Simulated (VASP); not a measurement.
Co: single point with PBE

Crystal: Co.

```
CELL_PARAMETERS angstrom
2.50540 0.00000 0.00000
-1.25270 2.16974 0.00000
0.00000 0.00000 4.08930
ATOMIC_POSITIONS crystal
Co 0.33333 0.66667 0.25000
Co 0.66667 0.33333 0.75000
```

```yaml
Program: VASP 6.6.1
Task: single point
Functional: PBE
Potentials_or_basis: VASP PAW PBE potentials, release 64 (Co)
Cutoff: 520 eV
k_mesh: 21 × 21 × 11
Occupations: fermi-dirac, width 0.05 eV
Spin: collinear spin, ferromagnetic start
Starting_moments: "[2.0, 2.0] μB"
```

The pressure is -5.3 GPa. The net moment is 3.25 μB per cell. The site moments are Co +1.65 μB and the valence electrons inside the program's atomic spheres are Co 8.23.

Stress tensor (GPa, compression positive):
```
-4.43  0.00  0.00
 0.00 -4.43  0.00
 0.00  0.00 -7.05
```

Levels at points of the mesh, in eV from the Fermi level:
Spin up:
```csv
k point,band 8,band 9,band 10,band 11,band 12,band 13,band 14,band 15
"(0.00, 0.00, 0.00)",-1.91,-1.91,-0.88,-0.88,-0.16,6.01,21.89,24.30
```
Spin down:
```
           k point  band 3  band 4  band 5  band 6  band 7  band 8  band 9  band 10  band 11  band 12
(0.00, 0.00, 0.00)   -0.99   -0.91   -0.91   -0.57   -0.57   -0.23   -0.11    -0.11     1.03     1.03
```

Wall time 3.7 min on 1 thread of Intel(R) Xeon(R) Platinum 8259CL CPU @ 2.50GHz (Skylake/Cascade Lake), on a shared host, peak memory 0.28 GiB.

Caveat: the cell stands under tension.
